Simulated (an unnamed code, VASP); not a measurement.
# One calculation of Rh, two programs

The input INCAR:

```
PREC     = Accurate       # precision mode
ENCUT    = 520            # plane-wave cutoff, eV
EDIFF    = 1E-6           # SCF threshold, eV
ISMEAR   = 0              # smearing method
SIGMA    = 0.15           # smearing width, eV
LREAL    = F              # projectors in reciprocal space
LASPH    = T              # aspherical terms in the spheres
NELM     = 80             # most SCF steps
ALGO     = Fast           # electronic algorithm
ISIF     = 2              # what is computed and relaxed
LWAVE    = F              # write WAVECAR
LCHARG   = F              # write CHGCAR
GGA      = CA             # functional
NBANDS   = 14             # bands
```

File KPOINTS:

```
Automatic mesh
0
Gamma
  22 22 22
```

POSCAR

```
Rh
1.0
    0.0000000000      2.1305866164      1.6899813042
    2.1305866164      0.0000000000      1.6899813042
    2.1305866164      2.1305866164      0.0000000000
Rh
1
Direct
    0.0000000000      0.0000000000      0.0000000000
```

Input for the unnamed code:

```yaml
crystal:
  lattice:
    - [0.0, 2.1305866164, 1.6899813042]
    - [2.1305866164, 0.0, 1.6899813042]
    - [2.1305866164, 2.1305866164, 0.0]
  atoms:
    - { symbol: Rh, position: [0.0, 0.0, 0.0] }
basis:
  ecutwfc: 420
kpoints:
  mp_grid: { grid: [22, 22, 22] }
hamiltonian:
  xc: lda
  pseudopotentials: { kind: paw, paw: { folder: soft_1 } }
scf:
  occupations: { method: gaussian, width: 0.15 }
output:
  forces: true
  stress: true
  eigenvalues: true
```

Alike in both runs: task single point; functional LDA; k mesh 22 × 22 × 22; occupations gaussian, width 0.15 eV; no spin polarisation.

```csv
,VASP,unnamed code
version,VASP 6.6.1,unnamed code
potentials or method,"VASP PAW LDA potentials, release 64 (Rh_pv)","scalar-relativistic, plane waves, PAW"
plane-wave cutoff (eV),520,420
valence electrons in the cell,15,17
```

```tsv
	VASP	unnamed code	unnamed code less VASP
gap on the k mesh at the Fermi level (eV)	none	none	-
pressure (GPa)	-27.1	-27.5	-0.45
traceless stress, the component that is largest in VASP (GPa)	13.71	13.76	+0.053
```

The unnamed code warns that its potentials were made for another functional, while VASP's fit it. LDA's correlation is that of Perdew and Zunger in VASP and of Perdew and Wang (1992) in the unnamed code. A gap of «none» marks a metal or a gap that the smearing closes. VASP's potentials hold 15 valence electrons a cell and the unnamed code's 17, so a difference there can come from the potentials and not from the codes.

How long it took:

|  | unnamed code | VASP |
| --- | --- | --- |
| wall time | 15 s | not given |
| run on | 1 thread | 1 core |
| processor | Arm Neoverse N1 | AMD EPYC 9R45 (Zen 5) |
| launch command | `dft run input.yaml --threads 1 --pin off --max-ram 2048MiB --backend cpu --events-out ev --progress --plain --runs-dir out` | `mpirun -np 1 vasp_std > vasp.out` |

Each run was timed once on a host shared with other jobs, which can slow it. A time includes anything else that the run computed. The unnamed code was a development build. These times show the scale of the cost.
